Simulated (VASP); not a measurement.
Runs of VASP 6.6.1 on BaO. The structure is that of space group Fm-3m (No. 225), or close to it. The cells are those of the table. 

```csv
task,cell,cutoff (eV),gap on the mesh (eV),pressure (GPa)
electric field gradients,"a = 3.928, b = 3.928, c = 3.967 Å, angles 59.7, 59.7, 60.7°, 2 atoms",520,1.76,-3.7
single point,"a = 3.928, b = 3.928, c = 3.967 Å, angles 59.7, 59.7, 60.7°, 2 atoms",600,1.76,-3.8
single point,"a = 3.876 Å, angles 60.0°, 2 atoms",600,1.71,-0.2
single point,"a = 3.863 Å, angles 60.0°, 2 atoms",600,1.67,(b)
single point,"a = 3.810 Å, angles 60.0°, 2 atoms",600,(a),4.8
electric field gradients,"a = 3.837 Å, angles 60.0°, 2 atoms",520,1.58,2.7
single point,"a = 3.837 Å, angles 60.0°, 2 atoms",600,1.58,2.6
electric field gradients,"a = 3.928, b = 3.928, c = 3.889 Å, angles 60.3, 60.3, 59.3°, 2 atoms",520,1.76,-2.3
single point,"a = 3.902 Å, angles 60.0°, 2 atoms",600,1.78,-1.8
electric field gradients,"a = 3.909, b = 3.909, c = 3.889 Å, angles 60.2, 60.2, 59.7°, 2 atoms",520,(c),-1.7
single point,"a = 3.940 Å, angles 60.0°, 2 atoms",600,1.89,-3.9
```

Alike in all rows: level LDA; potentials or basis VASP PAW LDA potentials, release 64 (Ba_sv, O); no spin polarisation; k mesh 8 × 8 × 8; smearing fermi-dirac 0.02 eV.

**Question.** Estimate the missing entries.

**Answer.** (a) 1.48; (b) 0.7; (c) 1.75.

Caveats: spin-orbit coupling is left out, which moves the levels of the heavy elements.

A k mesh can miss the band edges, and the runs leave out spin-orbit coupling on Ba.

Time and hardware: 11 timed runs behind this (inputs of 2 atoms) took 18 to 46 s of wall time each (median 31 s), on one MPI rank of Intel Xeon 8259CL or Intel Xeon Platinum 8559C (Emerald Rapids). Launch command: `mpirun -np 1 vasp_std > vasp.out`. The hosts were shared with other jobs.
